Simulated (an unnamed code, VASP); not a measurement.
## Two plane-wave programs on BaZn2F6

INCAR

```
PREC = Accurate ; ENCUT = 1350
EDIFF = 1E-6 ; ISMEAR = 0
SIGMA = 0.1 ; LREAL = False
LASPH = True ; NELM = 120
ALGO = Normal ; ISIF = 2
LWAVE = False ; LCHARG = False
GGA = PE ; NBANDS = 48
GGA_COMPAT = False
```

Contents of KPOINTS:

```
regular mesh
0
Gamma
  4 4 4
```

Contents of POSCAR:

```
BaZn2F6
1.0
    0.0000000000      3.9929297800      3.9929297800
    3.9929297800      0.0000000000      3.9929297800
    3.9929297800      3.9929297800      0.0000000000
Ba Zn F
1 2 6
Direct
    0.0000000000      0.0000000000      0.0000000000
    0.2500000000      0.2500000000      0.2500000000
    0.7500000000      0.7500000000      0.7500000000
    0.7619999900      0.2380000100      0.2380000100
    0.2380000100      0.7619999900      0.2380000100
    0.2380000100      0.7619999900      0.7619999900
    0.7619999900      0.2380000100      0.7619999900
    0.2380000100      0.2380000100      0.7619999900
    0.7619999900      0.7619999900      0.2380000100
```

Input for the unnamed code:

```yaml
crystal:
  lattice:
    - [0.0, 3.99292978, 3.99292978]
    - [3.99292978, 0.0, 3.99292978]
    - [3.99292978, 3.99292978, 0.0]
  atoms:
    - { symbol: Ba, position: [0.0, 0.0, 0.0] }
    - { symbol: Zn, position: [0.25, 0.25, 0.25] }
    - { symbol: Zn, position: [0.75, 0.75, 0.75] }
    - { symbol: F, position: [0.76199999, 0.23800001, 0.23800001] }
    - { symbol: F, position: [0.23800001, 0.76199999, 0.23800001] }
    - { symbol: F, position: [0.23800001, 0.76199999, 0.76199999] }
    - { symbol: F, position: [0.76199999, 0.23800001, 0.76199999] }
    - { symbol: F, position: [0.23800001, 0.23800001, 0.76199999] }
    - { symbol: F, position: [0.76199999, 0.76199999, 0.23800001] }
basis:
  ecutwfc: 420
kpoints:
  mp_grid: { grid: [4, 4, 4] }
hamiltonian:
  xc: pbe
scf:
  occupations: { method: gaussian, width: 0.1 }
  lower_state_search: "off"
output:
  forces: true
  stress: true
  eigenvalues: true
```

Change from the starting cell: species swapped into the Rb2PdI6 type (Fm-3m, No. 225).

Alike in both runs: task single point; functional PBE; k mesh 4 × 4 × 4; occupations gaussian, width 0.1 eV; no spin polarisation.

|  | VASP | unnamed code |
| --- | --- | --- |
| version | VASP 6.6.1 | unnamed code |
| potentials or method | VASP PAW PBE potentials, release 64 (Ba_sv, Zn, F_h) | scalar-relativistic, plane waves, PAW |
| plane-wave cutoff (eV) | 1350 | 420 |
| valence electrons in the cell | 76 | 76 |

The unnamed code gave:

* gap on the k mesh at the Fermi level (eV): none
* rms of the force components (eV/Å): 3.994

Problem. What did VASP give for the same quantities?

Solution. gap on the k mesh at the Fermi level (eV): none; rms of the force components (eV/Å): 5.374.

Atom by atom the forces differ by 1.379 eV/Å (rms over components). A gap of «none» marks a metal or a gap that the smearing closes.

Neither program's run includes spin-orbit coupling.

Run times:

|  | unnamed code | VASP |
| --- | --- | --- |
| wall time | 4.9 s | not given |
| run on | 1 thread | 1 core |
| processor | Arm Neoverse V1 | Intel Xeon Platinum 8259CL (Skylake/Cascade Lake) |
| launch command | `dft run input.yaml --threads 1 --pin off --max-ram 2048MiB --backend cpu --events-out ev --progress --plain --runs-dir out` | `mpirun -np 1 vasp_std > vasp.out` |

Each time is that of a single run on a host shared with other jobs, which can slow it. A run may also have computed things that aren't shown. The unnamed code was a development build.
